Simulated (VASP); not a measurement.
Crystal: PbF2.

```
CELL_PARAMETERS angstrom
4.08726 0.00000 0.00000
-2.04363 3.53967 0.00000
0.00000 0.00000 3.11881
ATOMIC_POSITIONS crystal
Pb 0.00000 0.00000 0.00000
F 0.33333 0.66667 0.50000
F 0.66667 0.33333 0.50000
```

Base run:

- Program: VASP 6.6.1
- Functional: PBE
- Potentials or basis: VASP PAW PBE potentials, release 64 (Pb_d, F)
- Cutoff: 600 eV
- k mesh: 5 × 5 × 6
- Occupations: methfessel-paxton, width 0.02 eV
- Spin: no spin polarisation

Its results: band gap on the k mesh 0.78 eV (least direct gap 1.04 eV); pressure -0.2 GPa.

Question: The run is repeated on the same cell with these changes: k mesh from 5 × 5 × 6 to 6 × 6 × 5. What comes out?

Answer: Band gap on the k mesh 1.97 eV (least direct gap 2.70 eV); pressure -0.2 GPa.

Caveats: spin-orbit coupling is left out, which moves the levels of the heavy elements.

A k mesh can miss the band edges.

Of two timed runs behind this (PBE single point; inputs of 3 atoms), the shorter needed 22 s of wall time and the longer 51 s, on one MPI rank of AMD EPYC 7R13 (Zen 3) or Intel Xeon 8481C. Launch command: `mpirun -np 1 vasp_std > vasp.out`. The hosts were shared, so the times are rough.
